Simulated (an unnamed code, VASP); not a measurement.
**Mg3GePd in VASP and in the unnamed code**

File INCAR:

```
PREC     = Accurate       # precision mode
ENCUT    = 600            # plane-wave cutoff, eV
EDIFF    = 1E-7           # SCF threshold, eV
ISMEAR   = 0              # smearing method
SIGMA    = 0.1            # smearing width, eV
LREAL    = False          # projectors in reciprocal space
LASPH    = True           # aspherical terms in the spheres
NELM     = 80             # most SCF steps
ALGO     = Fast           # electronic algorithm
ISIF     = 3              # what is computed and relaxed
LWAVE    = False          # write WAVECAR
LCHARG   = False          # write CHGCAR
GGA      = PE             # functional
IBRION   = 2              # ionic algorithm
NSW      = 100            # ionic steps
EDIFFG   = -0.01          # ionic threshold
```

KPOINTS

```
Automatic mesh
0
Gamma
  10 10 10
```

POSCAR

```
Mg3GePd
1.0
    4.3570736295      0.0000000000      0.0000000000
    0.0000000000      2.2753174687      5.0071477230
    0.0000000000     -2.2753174687      5.0071477230
Mg Ge Pd
3 1 1
Direct
    0.5000000000      0.8573538020      0.8573538020
    0.0000000000      0.6404030887      0.6404030887
    0.0000000000      0.3438838399      0.3438838399
    0.5000000000      0.1529866518      0.1529866518
    0.0000000000      0.0051950893      0.0051950893
```

Input for the unnamed code:

```yaml
crystal:
  lattice:
    - [4.3570736295, 0.0, 0.0]
    - [0.0, 2.2753174687, 5.007147723]
    - [0.0, -2.2753174687, 5.007147723]
  atoms:
    - { symbol: Mg, position: [0.5, 0.857353802, 0.857353802] }
    - { symbol: Mg, position: [0.0, 0.6404030887, 0.6404030887] }
    - { symbol: Mg, position: [0.0, 0.3438838399, 0.3438838399] }
    - { symbol: Ge, position: [0.5, 0.1529866518, 0.1529866518] }
    - { symbol: Pd, position: [0.0, 0.0051950893, 0.0051950893] }
basis:
  ecutwfc: 420
kpoints:
  mp_grid: { grid: [10, 10, 10] }
hamiltonian:
  xc: pbe
scf:
  occupations: { method: gaussian, width: 0.1 }
output:
  forces: true
  stress: true
  eigenvalues: true
relax:
  adjacent_minimum: "off"
  f_tol: 0.01
  max_steps: 80
  cell: { stress_tol: 0.05 }
```

Change from the starting cell: the structure that the rattled cubic perovskite type (Pm-3m, No. 221) fell into.

Alike in both runs: task relaxation of cell and atoms; functional PBE; k mesh 10 × 10 × 10; occupations gaussian, width 0.1 eV; no spin polarisation.

```csv
,VASP,unnamed code
version,VASP 6.6.1,unnamed code
potentials or method,"VASP PAW PBE potentials, release 64 (Mg, Ge_d, Pd)","scalar-relativistic, plane waves, PAW"
plane-wave cutoff (eV),600,420
valence electrons in the cell,30,62
```

```tsv
	VASP	unnamed code	unnamed code less VASP
gap on the k mesh at the Fermi level, each at its own relaxed structure (eV)	none	none	-
relaxed volume (Å³/atom)	19.77	19.81	+0.043
relaxed length of the cell vector where the two differ most in proportion (Å)	5.430	5.436	+0.0060
```

A gap of «none» marks a metal or a gap that the smearing closes. VASP's potentials hold 30 valence electrons a cell and the unnamed code's 62, so a difference there can come from the potentials and not from the codes.

Cost of the runs:

- unnamed code: 6.6 min of wall time on 1 thread of an Arm Neoverse V1, started by `dft run input.yaml --threads 1 --pin off --max-ram 2560MiB --backend cpu --events-out ev --progress --plain --runs-dir out`.

Each run was timed once on a host shared with other jobs, which can slow it. The unnamed code's time covers its whole relaxation, of 6 steps. The unnamed code was a development build. These times show the scale of the cost.
